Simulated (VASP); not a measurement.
# BO (Fm-3m) in VASP: a series of runs

BO is run at these levels: PBE; tasks: relaxation of cell and atoms, single point.

Everything below comes from runs of VASP 6.6.1. Logs are shortened: lines on timing, memory, paths and dates and some standing lists are left out, and cuts for length are marked.

### Step 1. The cell of the first run

It takes space group Fm-3m (No. 225, cubic). The conventional cell has a = 3.793 Å, b = 3.793 Å, c = 3.793 Å, α = 90.00°, β = 90.00°, γ = 90.00°. B (site symmetry m-3m) has 6 O at 1.90 Å within 2.5 Å. O (site symmetry m-3m) has 6 B at 1.90 Å within 2.5 Å.

The cell was generated, and may not be a known phase.

### Step 2. Relaxation of cell and atoms, PBE

Input file INCAR:

```
ALGO = Normal
EDIFF = 1E-7
EDIFFG = -0.04
ENCUT = 600
GGA = PE
GGA_COMPAT = F
IBRION = 2
ISIF = 3
ISMEAR = 0
LASPH = T
LCHARG = F
LREAL = F
LWAVE = F
NELM = 120
NELMIN = 4
NSW = 90
PREC = Accurate
SIGMA = 0.1
```

Input file KPOINTS:

```
k-points
0
Gamma
  8 8 8
```

Input file POSCAR:

```
BO
1.0
    0.0000000000      1.8962973100      1.8962973100
    1.8962973100      0.0000000000      1.8962973100
    1.8962973100      1.8962973100      0.0000000000
B O
1 1
Direct
    0.0000000000      0.0000000000      0.0000000000
    0.5000000000      0.5000000000      0.5000000000
```

Potentials or basis: VASP PAW PBE potentials, release 64 (B, O).

Launch:

```
cat potpaw_PBE.64/B/POTCAR potpaw_PBE.64/O/POTCAR > POTCAR
mpirun -np 1 vasp_std > vasp.out
```

OUTCAR:

```text
EDIFF = 1E-7
   EDIFFG = -0.04
   ENCUT = 600
   GGA = PE
   IBRION = 2
   ISIF = 3
   ISMEAR = 0
   LASPH = T
   LREAL = F
   NELM = 120
   NELMIN = 4
   NSW = 90
   PREC = Accurate

 ion  position               nearest neighbor table
   1  0.000  0.000  0.000-   2 1.90   2 1.90   2 1.90   2 1.90   2 1.90   2 1.90
   2  0.500  0.500  0.500-   1 1.90   1 1.90   1 1.90   1 1.90   1 1.90   1 1.90

  LATTYP: Found a face centered cubic cell.
 ALAT       =     3.7925946200

  Lattice vectors:

 A1 = (   0.0000000000,   1.8962973100,   1.8962973100)
 A2 = (   1.8962973100,   0.0000000000,   1.8962973100)
 A3 = (   1.8962973100,   1.8962973100,   0.0000000000)

Analysis of symmetry for initial positions (statically):
=====================================================================
 Subroutine PRICEL returns:
 Original cell was already a primitive cell.

 Routine SETGRP: Setting up the symmetry group for a
 face centered cubic supercell.

 Subroutine GETGRP returns: Found 48 space group operations
 (whereof 48 operations were pure point group operations)
 out of a pool of 48 trial point group operations.

The static configuration has the point symmetry O_h .

Analysis of symmetry for dynamics (positions and initial velocities):
=====================================================================
 Subroutine PRICEL returns:
 Original cell was already a primitive cell.

 Routine SETGRP: Setting up the symmetry group for a
 face centered cubic supercell.

 Subroutine GETGRP returns: Found 48 space group operations
 (whereof 48 operations were pure point group operations)
 out of a pool of 48 trial point group operations.

The dynamic configuration has the point symmetry O_h .

 Subroutine INISYM returns: Found 48 space group operations
 (whereof 48 operations are pure point group operations),
 and found     1 'primitive' translations

----------------------------------------------------------------------------------------

                                     Primitive cell

  volume of cell :      13.6380

  direct lattice vectors                    reciprocal lattice vectors
     0.000000000  1.896297310  1.896297310    -0.263671734  0.263671734  0.263671734
     1.896297310  0.000000000  1.896297310     0.263671734 -0.263671734  0.263671734
     1.896297310  1.896297310  0.000000000     0.263671734  0.263671734 -0.263671734

  length of vectors
     2.681769374  2.681769374  2.681769374     0.456692840  0.456692840  0.456692840

  position of ions in fractional coordinates (direct lattice)
     0.000000000  0.000000000  0.000000000
     0.500000000  0.500000000  0.500000000

  ion indices of the primitive-cell ions
   primitive index   ion index
                 1           1
                 2           2

----------------------------------------------------------------------------------------

 KPOINTS: k-points

Automatic generation of k-mesh.
 Grid dimensions read from file:
 generate k-points for:    8    8    8

 Generating k-lattice:

  Cartesian coordinates                     Fractional coordinates (reciprocal lattice)
    -0.032958967  0.032958967  0.032958967     0.125000000  0.000000000  0.000000000
     0.032958967 -0.032958967  0.032958967     0.000000000  0.125000000  0.000000000
     0.032958967  0.032958967 -0.032958967     0.000000000  0.000000000  0.125000000

  Length of vectors
     0.057086605  0.057086605  0.057086605

  Shift w.r.t. Gamma in fractional coordinates (k-lattice)
     0.000000000  0.000000000  0.000000000

 Subroutine IBZKPT returns following result:
 ===========================================

 Found     29 irreducible k-points:

 Following reciprocal coordinates:
            Coordinates               Weight
  0.000000  0.000000  0.000000      1.000000
  0.125000  0.000000  0.000000      8.000000
  0.250000  0.000000  0.000000      8.000000
  0.375000  0.000000  0.000000      8.000000
  0.500000  0.000000  0.000000      4.000000
  0.125000  0.125000  0.000000      6.000000
[... 16 lines left out ...]
  0.500000  0.250000  0.125000     48.000000
 -0.375000  0.250000  0.125000     24.000000
 [... further k-points ...]
   k-points           NKPTS =     29   k-points in BZ     NKDIM =     29   number of bands    NBANDS=      8
   number of dos      NEDOS =    301   number of ions     NIONS =      2
   total plane-waves  NPLWV =  13824
   dimension x,y,z NGX =    24 NGY =   24 NGZ =   24
   dimension x,y,z NGXF=    48 NGYF=   48 NGZF=   48
   ions per type =               1   1
   NGX,Y,Z   is equivalent  to a cutoff of  14.88, 14.88, 14.88 a.u.
   NGXF,Y,Z  is equivalent  to a cutoff of  29.76, 29.76, 29.76 a.u.
 SYSTEM =  unknown system
   PREC   = accura    normal or accurate (medium, high low for compatibility)
   ISTART =      0    job   : 0-new  1-cont  2-samecut
   ICHARG =      2    charge: 1-file 2-atom 10-const
   ISPIN  =      1    spin polarized calculation?
   LNONCOLLINEAR =      F non collinear calculations
   LSORBIT =      F    spin-orbit coupling
   LASPH  =      T    aspherical Exc in radial PAW
   ENCUT  =  600.0 eV  44.10 Ry    6.64 a.u.   5.36  5.36  5.36*2*pi/ulx,y,z
   NELM   =    120;   NELMIN=  4; NELMDL= -5     # of ELM steps
   EDIFF  = 0.1E-06   stopping-criterion for ELM
   LREAL  =      F    real-space projection
   EDIFFG = -.4E-01   stopping-criterion for IOM
   NSW    =     90    number of steps for IOM
   IBRION =      2    ionic relax: 0-MD 1-quasi-New 2-CG
   NFREE  =      1    steps in history (QN), initial steepest desc. (CG)
   ISIF   =      3    stress and relaxation
   ISYM   =      2    0-nonsym 1-usesym 2-fastsym
   POTIM  = 0.5000    time-step for ionic-motion
   TEBEG  =    0.0;   TEEND  =   0.0 temperature during run
   PSTRESS=    0.0 pullay stress
   NELECT =       9.0000    total number of electrons
   NUPDOWN=      -1.0000    fix difference up-down
   EMIN   =  10.00;   EMAX   =-10.00  energy-range for DOS
   EFERMI =   0.00;   METHOD = LEGACY
   ISMEAR =     0;   SIGMA  =   0.10  broadening in eV -4-tet -1-fermi 0-gaus
   EFERMI_NEDOS =   21; number of points for ismear=-14 and -15
   IALGO  =     38    algorithm
   IMIX   =      4    mixing-type and parameters
     AMIX     =   0.40;   BMIX     =  1.00
     AMIX_MAG =   1.60;   BMIX_MAG =  1.00
  volume/ion in A,a.u.               =       6.82        46.02
  Fermi-wavevector in a.u.,A,eV,Ry     =   1.425299  2.693424 27.639916  2.031477
  Thomas-Fermi vector in A             =   2.545698
   LORBIT       =      0    0 simple, 1 ext, 2 COOP (PROOUT), +10 PAW based schemes
   GGA     = PE    functional components
   LHFCALC =     F    Hartree Fock is set to
   AEXX    =    0.0000 exact exchange contribution
   IVDW    =     0    specifies the selected vdW correction
   LEPSILON=     F    determine dielectric tensor
   LRPA    =     F    only Hartree local field effects (RPA)
 conjugate gradient relaxation of ions
 non-spin polarized calculation
 Gauss-broadening in eV      SIGMA  =   0.10
  energy-cutoff  :      600.00
  volume of cell :       13.64
 maximum number of plane-waves:       469
 NGX is ok and might be reduce to    24
   NGX = 11   NGY = 11   NGZ = 11

--------------------------------------- Ionic step        1  -------------------------------------------

 number of electron       8.9999999 magnetization

 Free energy of the ion-electron system (eV)
  ---------------------------------------------------
  ext. energy  EPLUGINS =         0.00000000
  ---------------------------------------------------
  free energy    TOTEN  =       -10.11547919 eV

  energy without entropy =      -10.11291773  energy(sigma->0) =      -10.11419846

------------------------ aborting loop because EDIFF is reached ----------------------------------------

  FORCE on cell =-STRESS in cart. coord.  units (eV):
  Direction    XX          YY          ZZ          XY          YZ          ZX
  --------------------------------------------------------------------------------------
  -------------------------------------------------------------------------------------
  Total        1.1914744      1.1914744      1.1914744      0.0000000     -0.0000000      0.0000000
  in kB      139.9735640    139.9735640    139.9735640      0.0000000     -0.0000000      0.0000000
  external PRESSURE =     139.9735640 kB  Pullay stress =       0.0000000 kB
[... 57 lines left out ...]
  energy  without entropy=      -10.1525615188  energy(sigma->0) =      -10.15517609

--------------------------------------- Ionic step        3  -------------------------------------------

 number of electron       9.0000000 magnetization

 Free energy of the ion-electron system (eV)
  ---------------------------------------------------
  ext. energy  EPLUGINS =         0.00000000
  ---------------------------------------------------
  free energy    TOTEN  =       -10.15862053 eV

  energy without entropy =      -10.15284170  energy(sigma->0) =      -10.15573111

 E-fermi :   8.2943     XC(G=0): -12.1340

 val. band max:        8.2871626016   @ k =  -0.3750   0.2500   0.0000
 cond. band min:       8.2974682547   @ k =   0.3750   0.0000   0.0000
 fundamental gap:      0.0103056530
 Fermi energy:         8.2943144122

 k-point     1 :       0.0000    0.0000    0.0000
  band No.  band energies     occupation
      1     -15.8516      2.00000
      2       2.8113      2.00000
      3       2.8113      2.00000
      4       2.8113      2.00000
      5       5.0475      2.00000
      6      14.6273      0.00000
      7      14.6273      0.00000
      8      14.6273      0.00000
[... 243 lines left out ...]
 k-point    24 :      -0.3750    0.2500    0.1250
  band No.  band energies     occupation
      1     -13.2420      2.00000
      2      -3.5104      2.00000
      3       0.1266      2.00000
      4       1.6583      2.00000
      5       9.1145      0.00000
      6      10.1300      0.00000
      7      12.5072      0.00000
      8      13.7589      0.00000

 [... further k-points ...]
[... 5 lines left out ...]
  --------------------------------------------------------------------------------------
  -------------------------------------------------------------------------------------
  Total        0.0100193      0.0100193      0.0100193      0.0000000      0.0000000      0.0000000
  in kB        1.0930826      1.0930826      1.0930826      0.0000000      0.0000000      0.0000000
  external PRESSURE =       1.0930826 kB  Pullay stress =       0.0000000 kB
[... 17 lines left out ...]
  FREE ENERGIE OF THE ION-ELECTRON SYSTEM (eV)
  ---------------------------------------------------
  free  energy   TOTEN  =       -10.1586205254 eV

  energy  without entropy=      -10.1528417019  energy(sigma->0) =      -10.15573111

 reached required accuracy - stopping structural energy minimisation
```

It took 15 s on 1 thread of Intel Xeon (Emerald Rapids), shared host; peak memory 0.13 GiB.

What came out:

| Quantity | Value |
| --- | --- |
| Free energy | -10.1586 eV |
| Relaxed volume | 7.34 Å³/atom |
| Relaxed cell | a = 2.749 Å, b = 2.749 Å, c = 2.749 Å, α = 60.00°, β = 60.00°, γ = 60.00° |
| Space group after relaxing (to 0.1 Å) | Fm-3m (No. 225) |
| Energy gained by relaxing | 21.6 meV/atom |
| Ionic steps | 3 |
| Pressure after relaxing | 0.1 GPa |
| Band gap on the k mesh | zero (an odd number of electrons rules out a gap without spin polarisation) |

The path:
| step | energy change (eV) | largest force (eV/Å) | pressure (GPa) | volume (Å³) |
| --- | --- | --- | --- | --- |
| 1 | 0.0000 | 0.0000 | 14.00 | 13.64 |
| 2 | -0.0423 | 0.0000 | -1.72 | 14.85 |
| 3 | -0.0431 | 0.0000 | 0.11 | 14.69 |

Final structure:
```
CELL_PARAMETERS angstrom
0.00000 1.94367 1.94367
1.94367 0.00000 1.94367
1.94367 1.94367 0.00000
ATOMIC_POSITIONS crystal
B 0.00000 0.00000 0.00000
O 0.50000 0.50000 0.50000
```

Caveat: an odd number of electrons without spin polarisation forces a metal; a magnetic or distorted state may lie lower.

### Step 3. Single point, PBE

This run uses another cell than the first one, of 7.36 Å³/atom.

Input file INCAR:

```
PREC = Accurate
ENCUT = 600
EDIFF = 1E-6
ISMEAR = 0
SIGMA = 0.1
LREAL = False
LASPH = True
NELM = 120
ALGO = Normal
ISIF = 2
LWAVE = False
LCHARG = False
GGA = PE
NBANDS = 12
GGA_COMPAT = False
```

Input file KPOINTS:

```
Automatic mesh
0
Gamma
  24 24 24
```

Input file POSCAR:

```
BO
1.0
    0.0000000000      1.9449482667      1.9449482667
    1.9449482667      0.0000000000      1.9449482667
    1.9449482667      1.9449482667      0.0000000000
B O
1 1
Direct
    0.0000000000      0.0000000000      0.0000000000
    0.5000000000      0.5000000000      0.5000000000
```

Potentials or basis: VASP PAW PBE potentials, release 64 (B, O).

Launch:

```
cat potpaw_PBE.64/B/POTCAR potpaw_PBE.64/O/POTCAR > POTCAR
mpirun -np 1 vasp_std > vasp.out
```

OUTCAR:

```text
PREC = Accurate
   ENCUT = 600
   EDIFF = 1E-6
   ISMEAR = 0
   LREAL = False
   LASPH = True
   NELM = 120
   ISIF = 2
   GGA = PE

 ion  position               nearest neighbor table
   1  0.000  0.000  0.000-   2 1.94   2 1.94   2 1.94   2 1.94   2 1.94   2 1.94
   2  0.500  0.500  0.500-   1 1.94   1 1.94   1 1.94   1 1.94   1 1.94   1 1.94

  LATTYP: Found a face centered cubic cell.
 ALAT       =     3.8898965334

  Lattice vectors:

 A1 = (   0.0000000000,   1.9449482667,   1.9449482667)
 A2 = (   1.9449482667,   0.0000000000,   1.9449482667)
 A3 = (   1.9449482667,   1.9449482667,   0.0000000000)

Analysis of symmetry for initial positions (statically):
=====================================================================
 Subroutine PRICEL returns:
 Original cell was already a primitive cell.

 Routine SETGRP: Setting up the symmetry group for a
 face centered cubic supercell.

 Subroutine GETGRP returns: Found 48 space group operations
 (whereof 48 operations were pure point group operations)
 out of a pool of 48 trial point group operations.

The static configuration has the point symmetry O_h .

Analysis of symmetry for dynamics (positions and initial velocities):
[... 175 lines left out ...]
      7      14.5992      0.00000
      8      14.5992      0.00000
      9      23.3913      0.00000
     10      23.3913      0.00000
     11      23.3913      0.00000
     12      28.0176      0.00000
[... 331 lines left out ...]
 k-point    24 :       0.4583    0.0417    0.0000
  band No.  band energies     occupation
      1     -13.7280      2.00000
      2      -4.1129      2.00000
      3       2.6918      2.00000
      4       2.6937      2.00000
      5       8.4308      0.06100
      6      10.6425      0.00000
      7      11.0662      0.00000
      8      12.4204      0.00000
      9      23.9414      0.00000
     10      29.4155      0.00000
     11      31.3259      0.00000
     12      31.5158      0.00000

 [... further k-points ...]

------------------------ aborting loop because EDIFF is reached ----------------------------------------

  FORCE on cell =-STRESS in cart. coord.  units (eV):
  Direction    XX          YY          ZZ          XY          YZ          ZX
  --------------------------------------------------------------------------------------
  -------------------------------------------------------------------------------------
  Total       -0.0336157     -0.0336157     -0.0336157      0.0000000      0.0000000      0.0000000
  in kB       -3.6601524     -3.6601524     -3.6601524      0.0000000      0.0000000      0.0000000
  external PRESSURE =      -3.6601524 kB  Pullay stress =       0.0000000 kB

 VOLUME and BASIS-vectors are now :
 -----------------------------------------------------------------------------
  energy-cutoff  :      600.00
  volume of cell :       14.71
      direct lattice vectors                 reciprocal lattice vectors
     0.000000000  1.944948267  1.944948267    -0.257076246  0.257076246  0.257076246
     1.944948267  0.000000000  1.944948267     0.257076246 -0.257076246  0.257076246
     1.944948267  1.944948267  0.000000000     0.257076246  0.257076246 -0.257076246

 POSITION                                       TOTAL-FORCE (eV/Angst)
 -----------------------------------------------------------------------------------
      0.00000      0.00000      0.00000         0.000000      0.000000     -0.000000
      1.94495      1.94495      1.94495        -0.000000     -0.000000      0.000000
 -----------------------------------------------------------------------------------
    total drift:                               -0.000000     -0.000000      0.000000

  FREE ENERGIE OF THE ION-ELECTRON SYSTEM (eV)
  ---------------------------------------------------
  free  energy   TOTEN  =       -10.1365898999 eV

  energy  without entropy=      -10.1319221584  energy(sigma->0) =      -10.13425603
```

OSZICAR:

```text
N       E                     dE             d eps       ncg     rms          rms(c)
DAV:   1     0.235674698247E+02    0.23567E+02   -0.55185E+03 10024   0.773E+02
DAV:   2    -0.979181409779E+01   -0.33359E+02   -0.31907E+02 11672   0.164E+02
DAV:   3    -0.105637262223E+02   -0.77191E+00   -0.76914E+00 12480   0.215E+01
DAV:   4    -0.105650173210E+02   -0.12911E-02   -0.12910E-02 10880   0.979E-01
DAV:   5    -0.105650193783E+02   -0.20573E-05   -0.20564E-05 12560   0.355E-02    0.447E+00
DAV:   6    -0.101570565736E+02    0.40796E+00   -0.43938E+00 10540   0.102E+01    0.192E+00
DAV:   7    -0.101319920541E+02    0.25065E-01   -0.23810E-01 10904   0.272E+00    0.810E-01
DAV:   8    -0.101368710098E+02   -0.48790E-02   -0.98536E-03 10316   0.995E-01    0.195E-01
DAV:   9    -0.101366097845E+02    0.26123E-03   -0.31615E-04 12096   0.152E-01    0.696E-02
DAV:  10    -0.101365901260E+02    0.19658E-04   -0.14653E-04 11012   0.979E-02    0.627E-03
DAV:  11    -0.101365898999E+02    0.22605E-06   -0.65851E-07  8968   0.742E-03
   1 F= -.10136590E+02 E0= -.10134256E+02  d E =-.466774E-02
```

Run time: 54 s. Hardware: 1 thread of Intel Xeon 8481C, shared host; peak memory 0.2 GiB.

Results:

- Free energy: -10.1366 eV
- Pressure: -0.4 GPa
- Band gap on the k mesh: zero (an odd number of electrons rules out a gap without spin polarisation)

Levels at points of the mesh, in eV from the Fermi level:
```
           k point  band 2  band 3  band 4  band 5  band 6  band 7  band 8  band 9
(0.00, 0.00, 0.00)   -5.51   -5.51   -5.51   -3.29    6.30    6.30    6.30   15.09
(0.50, 0.00, 0.00)  -12.62   -5.50   -5.50   -0.02    2.53    2.53    3.95   15.88
(0.50, 0.50, 0.00)  -11.61   -7.89   -7.89   -3.50    6.30    6.64    6.64    7.28
```

Caveat: an odd number of electrons without spin polarisation forces a metal; a magnetic or distorted state may lie lower.

(Part 1 of 2 ends here.)
